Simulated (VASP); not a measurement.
Al16HO24 (a cell with a defect), 41 atoms in the cell. The cell holds a defect, 41 atoms: a = 5.181 Å, b = 10.361 Å, c = 10.361 Å, α = 55.29°, β = 55.29°, γ = 55.29°. 

- Program: VASP 6.6.1
- Task: single point
- Functional: PBE
- Potentials or basis: VASP PAW PBE potentials, release 64 (Al, O, H)
- Cutoff: 520 eV
- k mesh: 1 × 1 × 1, shifted
- Occupations: fermi-dirac, width 0.01 eV
- Spin: no spin polarisation
- Dipole correction: no
- Charge: -1
- Further INCAR settings: LREAL = Auto; ALGO = Normal; EDIFF = 1e-06; NBANDS = 122; NELECT = 194.0

Potentials or basis: VASP PAW PBE potentials, release 64 (Al, O, H).

The run is started by

```bash
$ cat potpaw_PBE.64/Al/POTCAR potpaw_PBE.64/O/POTCAR potpaw_PBE.64/H/POTCAR > POTCAR
$ mpirun -np 1 vasp_std > vasp.out
```

Hardware: 1 thread of Intel Xeon 8481C, on a shared host.

Problem. How long does it take, and how much memory?

Solution. It took 3 min on 1 thread of Intel Xeon 8481C, with other jobs on the host, peak memory 0.53 GiB. Counts: scf iterations 15, k points 1.
